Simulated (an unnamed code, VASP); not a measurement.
One calculation of Sc3Ta, two programs

Contents of INCAR:

```
ALGO     = Normal         # electronic algorithm
EDIFF    = 1E-6           # SCF threshold, eV
EDIFFG   = -0.04          # ionic threshold
ENCUT    = 600            # plane-wave cutoff, eV
GGA      = PE             # functional
IBRION   = 2              # ionic algorithm
ISIF     = 3              # what is computed and relaxed
ISMEAR   = 0              # smearing method
LASPH    = True           # aspherical terms in the spheres
LCHARG   = False          # write CHGCAR
LREAL    = False          # projectors in reciprocal space
LWAVE    = False          # write WAVECAR
NELM     = 100            # most SCF steps
NSW      = 90             # ionic steps
PREC     = Accurate       # precision mode
SIGMA    = 0.1            # smearing width, eV
```

File KPOINTS:

```
k-points
0
Gamma
  3 3 4
```

Contents of POSCAR:

```
Sc3Ta
1.0
    6.0159104194      0.0000000000      0.0000000000
   -3.0079552097      5.2099312501      0.0000000000
    0.0000000000      0.0000000000      4.8286963203
Sc Ta
6 2
Direct
    0.8330000000      0.6660000000      0.2500000000
    0.1670000000      0.8330000000      0.7500000000
    0.3340000000      0.1670000000      0.2500000000
    0.1670000000      0.3340000000      0.7500000000
    0.8330000000      0.1670000000      0.2500000000
    0.6660000000      0.8330000000      0.7500000000
    0.3333333333      0.6666666667      0.2500000000
    0.6666666667      0.3333333333      0.7500000000
```

Input for the unnamed code:

```yaml
crystal:
  lattice:
    - [6.0159104194, 0.0, 0.0]
    - [-3.0079552097, 5.2099312501, 0.0]
    - [0.0, 0.0, 4.8286963203]
  atoms:
    - { symbol: Sc, position: [0.833, 0.666, 0.25] }
    - { symbol: Sc, position: [0.167, 0.833, 0.75] }
    - { symbol: Sc, position: [0.334, 0.167, 0.25] }
    - { symbol: Sc, position: [0.167, 0.334, 0.75] }
    - { symbol: Sc, position: [0.833, 0.167, 0.25] }
    - { symbol: Sc, position: [0.666, 0.833, 0.75] }
    - { symbol: Ta, position: [0.3333333333, 0.6666666667, 0.25] }
    - { symbol: Ta, position: [0.6666666667, 0.3333333333, 0.75] }
basis:
  ecutwfc: 420
kpoints:
  mp_grid: { grid: [3, 3, 4] }
hamiltonian:
  xc: pbe
scf:
  occupations: { method: gaussian, width: 0.1 }
  lower_state_search: "off"
output:
  forces: true
  stress: true
  eigenvalues: true
relax:
  adjacent_minimum: "off"
  f_tol: 0.04
  max_steps: 70
  cell: { stress_tol: 0.4 }
```

Alike in both runs: task relaxation of cell and atoms; functional PBE; k mesh 3 × 3 × 4; occupations gaussian, width 0.1 eV; no spin polarisation.

|  | VASP | unnamed code |
| --- | --- | --- |
| version | VASP 6.6.1 | unnamed code |
| potentials or method | VASP PAW PBE potentials, release 64 (Sc_sv, Ta_pv), cutoff 600 eV | scalar-relativistic, plane waves, PAW |
| valence electrons in the cell | 88 | 92 |

|  | VASP | unnamed code | unnamed code less VASP |
| --- | --- | --- | --- |
| gap on the k mesh at the Fermi level, each at its own relaxed structure (eV) | none | none | - |
| relaxed volume (Å³/atom) | 22.10 | 22.15 | +0.049 |
| relaxed cell length with the largest relative difference (Å) | 4.993 | 4.998 | +0.0050 |

A gap of «none» marks a metal or a gap that the smearing closes. VASP's potentials hold 88 valence electrons a cell and the unnamed code's 92, so a difference there can come from the potentials and not from the codes.

The k mesh is coarse, so the values compare programs but aren't converged. Spin-orbit coupling is off throughout. Noted on VASP's run: the volume moved by over 15 %.

Cost of the runs:

|  | unnamed code | VASP |
| --- | --- | --- |
| wall time | 28 s | not given |
| run on | 1 thread | 1 core |
| processor | Intel Xeon Platinum 8175M (Skylake/Cascade Lake) | Intel Xeon Platinum 8488C (Sapphire Rapids) |
| launch command | `dft run input.yaml --threads 1 --pin off --max-ram 2560MiB --backend cpu --events-out ev --progress --plain --runs-dir out` | `mpirun -np 1 vasp_std > vasp.out` |

Each time is that of a single run on a host shared with other jobs, which can slow it. The unnamed code's time covers its whole relaxation, of 5 steps. The unnamed code was a development build. These times show the scale of the cost.
